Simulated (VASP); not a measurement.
Here is a VASP 6.6.1 calculation.

Contents of INCAR:

```
SYSTEM = Ge4MoPt
PREC = Accurate
ENCUT = 500
EDIFF = 1E-6
ISMEAR = 0
SIGMA = 0.2
LREAL = .False.
LASPH = .True.
NELM = 120
ALGO = Normal
ISIF = 2
LWAVE = .False.
LCHARG = .False.
GGA = PE
NBANDS = 49
GGA_COMPAT = .False.
```

Contents of KPOINTS:

```
Automatic mesh
0
Gamma
  4 4 4
  0 0 0
```

File POSCAR:

```
Ge4MoPt
1.0
    0.0000000000      3.7360750035      3.7360750035
    3.7360750035      0.0000000000      3.7360750035
    3.7360750035      3.7360750035      0.0000000000
Ge Mo Pt
4 1 1
Direct
    0.1253679571      0.1253679571      0.1253679571
    0.1253679571      0.1253679571      0.6238961287
    0.1253679571      0.6238961287      0.1253679571
    0.6238961287      0.1253679571      0.1253679571
    0.7500000000      0.7500000000      0.7500000000
    0.5000000000      0.5000000000      0.5000000000
```

Potentials or basis: VASP PAW PBE potentials, release 64 (Ge_d, Mo_sv, Pt).

Command:

```bash
$ cat potpaw_PBE.64/Ge_d/POTCAR potpaw_PBE.64/Mo_sv/POTCAR potpaw_PBE.64/Pt/POTCAR > POTCAR
$ mpirun -np 1 vasp_std > vasp.out
```

**Question.** What does it give for the pressure?

**Answer.** -0.7 GPa.

**Question.** What does it give for the band gap on the k mesh?

**Answer.** Zero (bands 40 and 41 overlap by 0.27 eV).

**Question.** What does it give for the largest force?

**Answer.** 0.011 eV/Å.

Forces in eV/Å, atoms in the order of the input:
```
Ge  -0.006 -0.006 -0.006
Ge   0.006  0.006 -0.006
Ge   0.006 -0.006  0.006
Ge  -0.006  0.006  0.006
Mo   0.000  0.000  0.000
Pt   0.000  0.000  0.000
```

Caveat: the k points lie up to 0.36 Å⁻¹ apart; spin-orbit coupling is left out, which moves the levels of the heavy elements.

Run time: the PBE single point behind this (6 atoms in its input) took 65 s (wall time) on one MPI rank of Intel Xeon (Emerald Rapids). The host was shared with other jobs, which can slow a run.
